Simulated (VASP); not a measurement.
Here is a VASP 6.6.1 calculation.

INCAR

```
SYSTEM = PtSe2
PREC = Accurate
ENCUT = 500
EDIFF = 1E-6
ISMEAR = -1
SIGMA = 0.02
LREAL = .False.
LASPH = .True.
NELM = 120
ALGO = Normal
ISIF = 2
LWAVE = .False.
LCHARG = .False.
GGA = PE
NBANDS = 18
GGA_COMPAT = .False.
```

File KPOINTS:

```
Automatic mesh
0
Gamma
  6 6 6
  0 0 0
```

The input POSCAR:

```
PtSe2
1.0
    1.8204971909      1.0510645433      5.4845021713
   -1.8204971909      1.0510645433      5.4845021713
    0.0000000000     -2.1021290863      5.4845021714
Pt Se
1 2
Direct
   -0.0007636744     -0.0007636744     -0.0007636744
    0.4219829426      0.4219829426      0.4219829426
    0.2454473985      0.2454473985      0.2454473985
```

Potentials or basis: VASP PAW PBE potentials, release 64 (Pt, Se).

Launch:

```bash
$ cat potpaw_PBE.64/Pt/POTCAR potpaw_PBE.64/Se/POTCAR > POTCAR
$ mpirun -np 1 vasp_std > vasp.out
```

Predict the largest force.

0.324 eV/Å.

What does it give for the band gap on the k mesh?

Zero (bands 11 and 12 overlap by 0.73 eV).

What does it give for the pressure?

3.6 GPa.

Stress tensor (GPa, compression positive):
```
3.67 0.00 0.00
0.00 3.67 0.00
0.00 0.00 3.36
```

Caveat: the cell stands under pressure; spin-orbit coupling is left out, which moves the levels of the heavy elements.

Run time: the PBE single point behind this (3 atoms in its input) took 56 s of wall time on one MPI rank of Intel Xeon 8481C. The host was shared with other jobs, which can slow a run.
